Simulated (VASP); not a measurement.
Here is a VASP 6.6.1 calculation.

Contents of POSCAR:

```
AlNi
1.0
    2.8221875792      0.0000000000      0.0000000000
    0.0000000000      2.8221875792      0.0000000000
    0.0000000000      0.0000000000      2.8221875792
Ni Al
1 1
Direct
    0.5000000000      0.5000000000      0.5000000000
    0.0000000000      0.0000000000      0.0000000000
```

INCAR.step1

```
PREC     = Accurate       # precision mode
ENCUT    = 520            # plane-wave cutoff, eV
EDIFF    = 1E-5           # SCF threshold, eV
ISMEAR   = -1             # smearing method
SIGMA    = 0.05           # smearing width, eV
LREAL    = False          # projectors in reciprocal space
LASPH    = True           # aspherical terms in the spheres
NELM     = 150            # most SCF steps
ALGO     = Normal         # electronic algorithm
ISIF     = 2              # what is computed and relaxed
LWAVE    = True           # write WAVECAR
LCHARG   = False          # write CHGCAR
ISPIN    = 2              # spin polarisation
MAGMOM   = 1 0            # initial moments
LORBIT   = 11             # projections on sites
LMAXMIX  = 4              # l up to which the mixer works
NBANDS   = 18             # bands
GGA      = PE             # functional
```

File INCAR.step2:

```
PREC     = Accurate       # precision mode
ENCUT    = 520            # plane-wave cutoff, eV
EDIFF    = 1E-7           # SCF threshold, eV
ISMEAR   = -1             # smearing method
SIGMA    = 0.05           # smearing width, eV
LREAL    = False          # projectors in reciprocal space
LASPH    = True           # aspherical terms in the spheres
NELM     = 150            # most SCF steps
ALGO     = Normal         # electronic algorithm
ISIF     = 2              # what is computed and relaxed
LWAVE    = False          # write WAVECAR
LCHARG   = False          # write CHGCAR
ISPIN    = 2              # spin polarisation
MAGMOM   = 1 0            # initial moments
LORBIT   = 11             # projections on sites
LMAXMIX  = 4              # l up to which the mixer works
GGA      = PE             # functional
LHFCALC  = True           # exact exchange
HFSCREEN = 0.2079         # screening, 1/A
PRECFOCK = Normal       
NBANDS   = 18             # bands
ISTART   = 1
```

KPOINTS

```
Automatic mesh
0
Gamma
  6 6 6
```

Potentials or basis: VASP PAW PBE potentials, release 64 (Ni, Al).

Launch:

```bash
$ cat potpaw_PBE.64/Ni/POTCAR potpaw_PBE.64/Al/POTCAR > POTCAR
$ cp INCAR.step1 INCAR
$ mpirun -np 1 vasp_std > vasp.out
$ cp INCAR.step2 INCAR
$ mpirun -np 1 vasp_std > vasp.out
```

What does it give for the net moment?

0.10 μB per cell.

Predict the pressure.

8.9 GPa.

Predict the site moments.

Ni +0.09; Al +0.01 μB.

Caveat: the k points lie up to 0.37 Å⁻¹ apart; the PAW data sets were made with another functional, which shifts forces and pressure a little.

Time and hardware: the HSE06 single point behind this (2 atoms in its input) took 1.8 h on one MPI rank of virtual AMD Turin. The host was shared, so the time is rough.
